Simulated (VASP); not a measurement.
**Te: elastic constants with PBEsol**

Crystal: Te.

```
Te
1.0
     4.45400    0.00000    0.00000
    -2.22700    3.85728    0.00000
     0.00000    0.00000    5.92400
Te
3
Direct
  0.73100 0.73100 0.00000
  0.00000 0.26900 0.66667
  0.26900 0.00000 0.33333
```

| Item | Value |
| --- | --- |
| Program | VASP 6.6.1 |
| Task | elastic constants |
| Functional | PBEsol |
| Potentials or basis | VASP PAW PBE potentials, release 64 (Te) |
| Cutoff | 600 eV |
| k mesh | 5 × 5 × 4 |
| Occupations | fermi-dirac, width 0.05 eV |
| Spin | no spin polarisation |
| Dipole correction | no |
| Ions in elastic constants | relaxed |
| Further INCAR settings | ALGO = Normal; EDIFF = 1e-08; NBANDS = 16; IBRION = 6; POTIM = 0.015; NSW = 1; ISIF = 3 |

| Item | Value |
| --- | --- |
| Voigt bulk modulus | 27 GPa |
| Highest phonon frequency at Γ | 136 cm⁻¹ |

Phonon frequencies in cm⁻¹ (negative: imaginary):
```csv
q point,frequencies
"(0.000, 0.000, 0.000)",0 0 0 84 85 85 116 136 136
```

Elastic tensor in Voigt notation (GPa, in the Cartesian axes of the cell as first typed):
```
 33   8  23  12   0   0
  8  33  23 -12   0   0
 23  23  68   0   0   0
 12 -12   0  32   0   0
  0   0   0   0  32  12
  0   0   0   0  12  13
```

Clamped-ion elastic tensor (GPa):
```
 59  18  46  24   0   0
 18  59  46 -24   0   0
 46  46  97   0   0   0
 24 -24   0  52   0   0
  0   0   0   0  52  24
  0   0   0   0  24  21
```

Wall time 8.7 min on 1 thread of Intel(R) Xeon(R) Platinum 8559C (Emerald Rapids) (shared host), peak memory 0.36 GiB.

Pressure term: the cell is under a tension of 0.85 GPa (a pressure of −0.85 GPa), the mean of the first three numbers on the first "in kB" line of OUTCAR. By the convention of its IBRION = 6 tables, VASP leaves the pressure out of the nine constants of the upper-left block (C11, C12, …, C33). The slopes of stress against strain, which give the moduli and decide stability, include it. So 0.85 GPa was taken from those nine, and the others, such as C44, are unchanged. That makes C11 33 GPa in place of 34, and the Voigt bulk modulus 27 GPa in place of 28.

Caveat: the PAW data sets were made with another functional, which shifts forces and pressure a little.
